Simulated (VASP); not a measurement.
# GaSb in VASP: single point with PBE+D3(BJ)

Aim: the single point of GaSb with PBE+D3(BJ).

Everything below comes from runs of VASP 6.6.1. Logs are shortened: lines on timing, memory, paths and dates and some standing lists are left out, and cuts for length are marked.

## (1) The cell of the first run

The cell holds a slab with vacuum, 4 atoms: a = 4.349 Å, b = 4.349 Å, c = 18.910 Å, α = 90.00°, β = 90.00°, γ = 120.00°.

## (2) Single point, PBE+D3(BJ) (layers slid over each other)

INCAR reads:

```
SYSTEM = GaSb
PREC = Accurate
ENCUT = 400
EDIFF = 1E-6
ISMEAR = 0
SIGMA = 0.05
LREAL = .FALSE.
LASPH = .TRUE.
NELM = 120
ALGO = Normal
ISIF = 2
LWAVE = .FALSE.
LCHARG = .FALSE.
LDIPOL = .TRUE.
IDIPOL = 3
DIPOL = 0.5 0.5 0.392
GGA = PE
IVDW = 12
NBANDS = 26
GGA_COMPAT = .FALSE.
NELMDL = -8
```

KPOINTS reads:

```
regular mesh
0
G
  6 6 1
  0 0 0
```

POSCAR reads:

```
GaSb
1.0
    4.3491655207      0.0000000000      0.0000000000
   -2.1745827604      3.7664878262      0.0000000000
    0.0000000000      0.0000000000     18.9102906451
Ga Sb
2 2
Direct
    0.3333333333      0.6666666667      0.2752546442
    0.6666666667      0.5555555556      0.5452211623
    0.6666666667      0.3333333333      0.2379656709
    0.3333333333      0.8888888889      0.5079321890
```

Potentials or basis: VASP PAW PBE potentials, release 64 (Ga_d, Sb).

Command:

```console
$ cat potpaw_PBE.64/Ga_d/POTCAR potpaw_PBE.64/Sb/POTCAR > POTCAR
$ mpirun -np 1 vasp_std > vasp.out
```

OUTCAR:

```text
SYSTEM = GaSb
   PREC = Accurate
   ENCUT = 400
   EDIFF = 1E-6
   ISMEAR = 0
   LREAL = .FALSE.
   LASPH = .TRUE.
   NELM = 120
   ISIF = 2
   GGA = PE
   IVDW = 12
   NELMDL = -8
 IVDW          = 12

 ion  position               nearest neighbor table
   1  0.333  0.667  0.275-   3 2.61   3 2.61   3 2.61
   2  0.667  0.556  0.545-   4 2.61   4 2.61   4 2.61
   3  0.667  0.333  0.238-   1 2.61   1 2.61   1 2.61
   4  0.333  0.889  0.508-   2 2.61   2 2.61   2 2.61

  LATTYP: Found a hexagonal cell.
 ALAT       =     4.3491655207
 C/A-ratio  =     4.3480273526

  Lattice vectors:

 A1 = (   4.3491655207,   0.0000000000,   0.0000000000)
 A2 = (  -2.1745827604,   3.7664878262,   0.0000000000)
 A3 = (   0.0000000000,   0.0000000000,  18.9102906451)

Analysis of symmetry for initial positions (statically):
=====================================================================
 Subroutine PRICEL returns:
 Original cell was already a primitive cell.

 Routine SETGRP: Setting up the symmetry group for a
 hexagonal supercell.

 Subroutine GETGRP returns: Found  1 space group operations
 (whereof  1 operations were pure point group operations)
 out of a pool of 24 trial point group operations.

The static configuration has the point symmetry C_1 .

Analysis of symmetry for dynamics (positions and initial velocities):
=====================================================================
 Subroutine PRICEL returns:
 Original cell was already a primitive cell.

 Routine SETGRP: Setting up the symmetry group for a
 hexagonal supercell.

 Subroutine GETGRP returns: Found  1 space group operations
 (whereof  1 operations were pure point group operations)
 out of a pool of 24 trial point group operations.

The dynamic configuration has the point symmetry C_1 .

 Subroutine INISYM returns: Found  1 space group operations
 (whereof  1 operations are pure point group operations),
 and found     1 'primitive' translations

----------------------------------------------------------------------------------------

                                     Primitive cell

  volume of cell :     309.7710

  direct lattice vectors                    reciprocal lattice vectors
     4.349165521  0.000000000  0.000000000     0.229929166  0.132749666  0.000000000
    -2.174582760  3.766487826  0.000000000     0.000000000  0.265499332  0.000000000
     0.000000000  0.000000000 18.910290645     0.000000000  0.000000000  0.052881260
[... 87 lines left out ...]
   IBRION =     -1    ionic relax: 0-MD 1-quasi-New 2-CG
   NFREE  =      0    steps in history (QN), initial steepest desc. (CG)
   ISIF   =      2    stress and relaxation
   ISYM   =      2    0-nonsym 1-usesym 2-fastsym
   POTIM  = 0.5000    time-step for ionic-motion
   TEBEG  =    0.0;   TEEND  =   0.0 temperature during run
   PSTRESS=    0.0 pullay stress
   NELECT =      36.0000    total number of electrons
   NUPDOWN=      -1.0000    fix difference up-down
   EMIN   =  10.00;   EMAX   =-10.00  energy-range for DOS
   EFERMI =   0.00;   METHOD = LEGACY
   ISMEAR =     0;   SIGMA  =   0.05  broadening in eV -4-tet -1-fermi 0-gaus
   EFERMI_NEDOS =   21; number of points for ismear=-14 and -15
   IALGO  =     38    algorithm
   IMIX   =      4    mixing-type and parameters
     AMIX     =   0.40;   BMIX     =  1.00
     AMIX_MAG =   1.60;   BMIX_MAG =  1.00
  volume/ion in A,a.u.               =      77.44       522.61
  Fermi-wavevector in a.u.,A,eV,Ry     =   0.798906  1.509713  8.683919  0.638250
  Thomas-Fermi vector in A             =   1.905907
   LORBIT       =      0    0 simple, 1 ext, 2 COOP (PROOUT), +10 PAW based schemes
   GGA     = PE    functional components
   LHFCALC =     F    Hartree Fock is set to
   AEXX    =    0.0000 exact exchange contribution
   IVDW    =    12    specifies the selected vdW correction
   LEPSILON=     F    determine dielectric tensor
   LRPA    =     F    only Hartree local field effects (RPA)
 non-spin polarized calculation
 Gauss-broadening in eV      SIGMA  =   0.05
  energy-cutoff  :      400.00
  volume of cell :      309.77
 maximum number of plane-waves:      5661
   NGX = 15   NGY = 15   NGZ = 61

 number of electron      36.0000014 magnetization

 dipolmoment           0.000000      0.000000     -0.100129 electrons x Angstroem

 Free energy of the ion-electron system (eV)
  ---------------------------------------------------
  ext. energy  EPLUGINS =         0.00000000
  ---------------------------------------------------
  free energy    TOTEN  =       -13.18596064 eV

  energy without entropy =      -13.18596059  energy(sigma->0) =      -13.18596061

 E-fermi :  -1.0472     XC(G=0):  -4.3105

 val. band max:       -1.2132631301   @ k =   0.0000   0.0000   0.0000
 cond. band min:      -0.8858277321   @ k =   0.0000   0.0000   0.0000
 fundamental gap:      0.3274353979
 Fermi energy:        -1.0472211602

 k-point     1 :       0.0000    0.0000    0.0000
  band No.  band energies     occupation
      1     -16.3949      2.00000
      2     -16.3399      2.00000
      3     -16.3397      2.00000
      4     -16.2754      2.00000
      5     -16.2751      2.00000
      6     -15.7958      2.00000
[... 569 lines left out ...]
     25       4.6911      0.00000
     26       4.8605      0.00000

------------------------ aborting loop because EDIFF is reached ----------------------------------------

 vacuum level on the upper side and lower side of the slab       (xc-potential included)        -0.547         0.513

 Edisp (eV)   -0.70056

 E8    (eV) :    -0.3349

  FORCE on cell =-STRESS in cart. coord.  units (eV):
  Direction    XX          YY          ZZ          XY          YZ          ZX
  --------------------------------------------------------------------------------------
  -------------------------------------------------------------------------------------
  Total      -0.15856    -0.11014    -0.69837     0.01914    -0.04156     0.00369
  in kB      -0.82008    -0.56968    -3.61206     0.09897    -0.21493     0.01910
  external pressure =       -1.67 kB  Pullay stress =        0.00 kB

 VOLUME and BASIS-vectors are now :
 -----------------------------------------------------------------------------
  energy-cutoff  :      400.00
  volume of cell :      309.77
      direct lattice vectors                 reciprocal lattice vectors
     4.349165521  0.000000000  0.000000000     0.229929166  0.132749666  0.000000000
    -2.174582760  3.766487826  0.000000000     0.000000000  0.265499332  0.000000000
     0.000000000  0.000000000 18.910290645     0.000000000  0.000000000  0.052881260

 POSITION                                       TOTAL-FORCE (eV/Angst)
 -----------------------------------------------------------------------------------
     -0.00000      2.51099      5.20515        -0.004898      0.005036      0.114663
      1.69134      2.09249     10.31029         0.000375      0.003578     -0.002046
      2.17458      1.25550      4.50000         0.004715      0.004764      0.012010
     -0.48324      3.34799      9.60515        -0.000192     -0.013378     -0.124627
 -----------------------------------------------------------------------------------
    total drift:                               -0.002249     -0.000643      0.000293

  FREE ENERGIE OF THE ION-ELECTRON SYSTEM (eV)
  ---------------------------------------------------
  free  energy   TOTEN  =       -13.8865186270 eV

  energy  without entropy=      -13.8865185796  energy(sigma->0) =      -13.88651860

 vacuum level on the upper side and lower side of the slab         2.808         3.912
```

Wall time 2.8 min (1 thread of Intel Xeon (Emerald Rapids), shared host); peak memory 0.35 GiB.

Results:

```yaml
Free_energy: -13.8865 eV
Largest_force: 0.125 eV/Å
Band_gap_on_the_k_mesh: 0.33 eV
Dispersion_energy_per_atom: -0.175 eV
```

Forces in eV/Å, atoms in the order of the input:
```
Ga  -0.005  0.005  0.115
Ga   0.000  0.004 -0.002
Sb   0.005  0.005  0.012
Sb   0.000 -0.013 -0.125
```

Levels at points of the mesh, in eV from the valence-band top:
| k point | band 16 | band 17 | band 18 | band 19 | band 20 | band 21 |
| --- | --- | --- | --- | --- | --- | --- |
| (0.00, 0.00, 0.00) | -0.60 | 0.00 | 0.00 | 0.33 | 0.92 | 2.24 |
| (0.50, 0.00, 0.00) | -1.35 | -1.25 | -0.53 | 0.60 | 1.35 | 1.71 |
| (0.00, 0.50, 0.00) | -1.34 | -1.23 | -0.59 | 0.67 | 1.31 | 1.70 |
| (0.50, 0.50, 0.00) | -1.34 | -1.25 | -0.53 | 0.60 | 1.34 | 1.72 |

Caveat: the cell differs from its parent crystal (layers slid over each other); semilocal functionals underestimate gaps, and a narrow one can read as zero; spin-orbit coupling is left out, which moves the levels of the heavy elements.
